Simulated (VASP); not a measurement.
# WS2 in VASP: relaxation of the atoms with PBE+D3(BJ)

Aim: the relaxation of the atoms of WS2 with PBE+D3(BJ).

All numbers are computed with VASP 6.6.1; they aren't measurements. Logs are shortened: lines on timing, memory, paths and dates and some standing lists are left out, and cuts for length are marked.

### Step 1. The cell of the first run

The cell holds a slab with vacuum, 12 atoms: a = 3.154 Å, b = 3.154 Å, c = 38.359 Å, α = 90.00°, β = 90.00°, γ = 120.00°.

### Step 2. Relaxation of the atoms, PBE+D3(BJ)

INCAR reads:

```
SYSTEM = WS2
  PREC = Accurate
  ENCUT = 450
  EDIFF = 1E-7
  ISMEAR = 0
  SIGMA = 0.05
  LREAL = .False.
  LASPH = .True.
  NELM = 120
  ALGO = Normal
  ISIF = 2
  LWAVE = .False.
  LCHARG = .False.
  LDIPOL = .True.
  IDIPOL = 3
  DIPOL = 0.5 0.5 0.500
  GGA = PE
  IVDW = 12
  IBRION = 2
  NSW = 90
  EDIFFG = -0.03
  GGA_COMPAT = .False.
  NELMIN = 4
  NELMDL = -8
  KPAR = 4
```

KPOINTS reads:

```
regular mesh
0
Gamma
  9 9 1
  0 0 0
```

POSCAR reads:

```
WS2
1.0
    3.1542063670      0.0000000000      0.0000000000
   -1.5771031835      2.7316228426      0.0000000000
    0.0000000000      0.0000000000     38.3592547538
S W
8 4
Selective dynamics
Direct
    0.6666666667      0.3333333333      0.2215892893  F F F
    0.6666666667      0.3333333333      0.3036919713  F F F
    0.3333333333      0.6666666667      0.3798288691  F F F
    0.3333333333      0.6666666667      0.4619315511  F F F
    0.6666666667      0.3333333333      0.5380684489  T T T
    0.6666666667      0.3333333333      0.6201711309  T T T
    0.3333333333      0.6666666667      0.6963080287  T T T
    0.3333333333      0.6666666667      0.7784107107  T T T
    0.3333333333      0.6666666667      0.2626406303  F F F
    0.6666666667      0.3333333333      0.4208802101  F F F
    0.3333333333      0.6666666667      0.5791197899  T T T
    0.6666666667      0.3333333333      0.7373593697  T T T
```

Potentials or basis: VASP PAW PBE potentials, release 64 (S, W_sv).

Launch:

```bash
> cat potpaw_PBE.64/S/POTCAR potpaw_PBE.64/W_sv/POTCAR > POTCAR
> mpirun -np 4 vasp_std > vasp.out
```

OUTCAR:

```text
SYSTEM = WS2
   PREC = Accurate
   ENCUT = 450
   EDIFF = 1E-7
   ISMEAR = 0
   LREAL = .False.
   LASPH = .True.
   NELM = 120
   ISIF = 2
   GGA = PE
   IVDW = 12
   IBRION = 2
   NSW = 90
   EDIFFG = -0.03
   NELMIN = 4
   NELMDL = -8
 IVDW          = 12

 ion  position               nearest neighbor table
   1  0.667  0.333  0.222-   9 2.41   9 2.41   9 2.41
   2  0.667  0.333  0.304-   9 2.41   9 2.41   9 2.41
   3  0.333  0.667  0.380-  10 2.41  10 2.41  10 2.41
   4  0.333  0.667  0.462-  10 2.41  10 2.41  10 2.41
   5  0.667  0.333  0.538-  11 2.41  11 2.41  11 2.41
   6  0.667  0.333  0.620-  11 2.41  11 2.41  11 2.41
   7  0.333  0.667  0.696-  12 2.41  12 2.41  12 2.41
   8  0.333  0.667  0.778-  12 2.41  12 2.41  12 2.41
   9  0.333  0.667  0.263-   1 2.41   2 2.41   1 2.41   2 2.41   1 2.41   2 2.41
  10  0.667  0.333  0.421-   3 2.41   4 2.41   3 2.41   4 2.41   3 2.41   4 2.41
  11  0.333  0.667  0.579-   5 2.41   6 2.41   5 2.41   6 2.41   5 2.41   6 2.41
  12  0.667  0.333  0.737-   7 2.41   8 2.41   7 2.41   8 2.41   7 2.41   8 2.41

  LATTYP: Found a hexagonal cell.
 ALAT       =     3.1542063670
 C/A-ratio  =    12.1613015417

  Lattice vectors:

 A1 = (   3.1542063670,   0.0000000000,   0.0000000000)
 A2 = (  -1.5771031835,   2.7316228426,   0.0000000000)
 A3 = (   0.0000000000,   0.0000000000,  38.3592547538)

Analysis of symmetry for initial positions (statically):
=====================================================================
 Subroutine PRICEL returns:
 Original cell was already a primitive cell.

 Routine SETGRP: Setting up the symmetry group for a
 hexagonal supercell.

 Subroutine GETGRP returns: Found 12 space group operations
 (whereof 12 operations were pure point group operations)
 out of a pool of 24 trial point group operations.

The static configuration has the point symmetry D_3d.

Analysis of symmetry for dynamics (positions and initial velocities):
=====================================================================
 Subroutine PRICEL returns:
 Original cell was already a primitive cell.

 Routine SETGRP: Setting up the symmetry group for a
 hexagonal supercell.

 Subroutine GETGRP returns: Found 12 space group operations
 (whereof 12 operations were pure point group operations)
 out of a pool of 24 trial point group operations.

[... 132 lines left out ...]
   NELECT =     104.0000    total number of electrons
   NUPDOWN=      -1.0000    fix difference up-down
   EMIN   =  10.00;   EMAX   =-10.00  energy-range for DOS
   EFERMI =   0.00;   METHOD = LEGACY
   ISMEAR =     0;   SIGMA  =   0.05  broadening in eV -4-tet -1-fermi 0-gaus
   EFERMI_NEDOS =   21; number of points for ismear=-14 and -15
   IALGO  =     38    algorithm
   IMIX   =      4    mixing-type and parameters
     AMIX     =   0.40;   BMIX     =  1.00
     AMIX_MAG =   1.60;   BMIX_MAG =  1.00
  volume/ion in A,a.u.               =      27.54       185.86
  Fermi-wavevector in a.u.,A,eV,Ry     =   1.113505  2.104220 16.869782  1.239894
  Thomas-Fermi vector in A             =   2.250091
   LORBIT       =      0    0 simple, 1 ext, 2 COOP (PROOUT), +10 PAW based schemes
   GGA     = PE    functional components
   LHFCALC =     F    Hartree Fock is set to
   AEXX    =    0.0000 exact exchange contribution
   IVDW    =    12    specifies the selected vdW correction
   LEPSILON=     F    determine dielectric tensor
   LRPA    =     F    only Hartree local field effects (RPA)
 conjugate gradient relaxation of ions
 non-spin polarized calculation
 Gauss-broadening in eV      SIGMA  =   0.05
  energy-cutoff  :      450.00
  volume of cell :      330.51
 maximum number of plane-waves:      7297
 NGX is ok and might be reduce to    24
   NGX = 11   NGY = 11   NGZ =133

--------------------------------------- Ionic step        1  -------------------------------------------

 number of electron     103.9999984 magnetization

 Free energy of the ion-electron system (eV)
  ---------------------------------------------------
  ext. energy  EPLUGINS =         0.00000000
  ---------------------------------------------------
  free energy    TOTEN  =       -94.43874626 eV

  energy without entropy =      -94.43874626  energy(sigma->0) =      -94.43874626

------------------------ aborting loop because EDIFF is reached ----------------------------------------

 Edisp (eV)   -4.83355

 E8    (eV) :    -2.0644
[... 35 lines left out ...]
  FREE ENERGIE OF THE ION-ELECTRON SYSTEM (eV)
  ---------------------------------------------------
  free  energy   TOTEN  =       -99.2722923037 eV

  energy  without entropy=      -99.2722923037  energy(sigma->0) =      -99.27229230

 dipolmoment           0.000000      0.000000      0.000012 electrons x Angstroem

--------------------------------------- Ionic step        2  -------------------------------------------

 number of electron     103.9999983 magnetization

------------------------ aborting loop because EDIFF is reached ----------------------------------------
[... 45 lines left out ...]
--------------------------------------- Ionic step        3  -------------------------------------------

 number of electron     103.9999984 magnetization

 dipolmoment           0.000000      0.000000     -0.000090 electrons x Angstroem

 Free energy of the ion-electron system (eV)
  ---------------------------------------------------
  ext. energy  EPLUGINS =         0.00000000
  ---------------------------------------------------
  free energy    TOTEN  =       -94.43891503 eV

  energy without entropy =      -94.43891503  energy(sigma->0) =      -94.43891503

 E-fermi :   3.2618     XC(G=0):  -7.2885

 val. band max:        2.9905652217   @ k =   0.0000   0.0000   0.0000
 cond. band min:       4.1481631478   @ k =   0.2222   0.1111   0.0000
 fundamental gap:      1.1575979261
 Fermi energy:         3.2617844615

 k-point     1 :       0.0000    0.0000    0.0000
  band No.  band energies     occupation
      1     -71.5947      2.00000
      2     -71.5947      2.00000
      3     -71.5928      2.00000
      4     -71.5914      2.00000
      5     -35.8519      2.00000
      6     -35.8519      2.00000
[... 769 lines left out ...]
     61       6.3713      0.00000
     62       6.3718      0.00000

------------------------ aborting loop because EDIFF is reached ----------------------------------------

 vacuum level on the upper side and lower side of the slab       (xc-potential included)        -0.023        -0.020

 Edisp (eV)   -4.83344

 E8    (eV) :    -2.0644

  FORCE on cell =-STRESS in cart. coord.  units (eV):
  Direction    XX          YY          ZZ          XY          YZ          ZX
  --------------------------------------------------------------------------------------
  -------------------------------------------------------------------------------------
  Total       0.15608     0.15608     0.12178     0.00000     0.00000     0.00000
  in kB       0.75661     0.75661     0.59035     0.00000     0.00000     0.00000
  external pressure =        0.70 kB  Pullay stress =        0.00 kB
[... 27 lines left out ...]
  FREE ENERGIE OF THE ION-ELECTRON SYSTEM (eV)
  ---------------------------------------------------
  free  energy   TOTEN  =       -99.2723587454 eV

  energy  without entropy=      -99.2723587454  energy(sigma->0) =      -99.27235875

 reached required accuracy - stopping structural energy minimisation

 vacuum level on the upper side and lower side of the slab         8.018         8.034
```

Run time: 3.2 min. Hardware: 4 MPI ranks of AMD EPYC 7R13 (Zen 3), shared host; peak memory 0.5 GiB.

Results:

- Free energy: -99.2724 eV
- Energy gained by relaxing: 0.0 meV/atom
- Ionic steps: 3
- Band gap on the k mesh: 1.16 eV (least direct gap 1.85 eV)
- Dispersion energy per atom: -0.403 eV

Final structure:
```xyz
12
Lattice="3.1542 0.0000 0.0000 -1.5771 2.7316 0.0000 0.0000 0.0000 38.3593" Properties=species:S:1:pos:R:3 pbc="T T T"
S     1.5771    0.9105    8.5000
S     1.5771    0.9105   11.6494
S     0.0000    1.8211   14.5700
S     0.0000    1.8211   17.7193
S     1.5771    0.9105   20.6398
S     1.5771    0.9105   23.7893
S     0.0000    1.8211   26.7093
S     0.0000    1.8211   29.8610
W     0.0000    1.8211   10.0747
W     1.5771    0.9105   16.1447
W     0.0000    1.8211   22.2145
W     1.5771    0.9105   28.2836
```

Levels at points of the mesh, in eV from the valence-band top:
| k point | band 49 | band 50 | band 51 | band 52 | band 53 | band 54 | band 55 | band 56 |
| --- | --- | --- | --- | --- | --- | --- | --- | --- |
| (0.00, 0.00, 0.00) | -1.06 | -0.57 | -0.21 | 0.00 | 2.32 | 2.32 | 2.32 | 2.32 |

Caveat: spin-orbit coupling is left out, which moves the levels of the heavy elements.
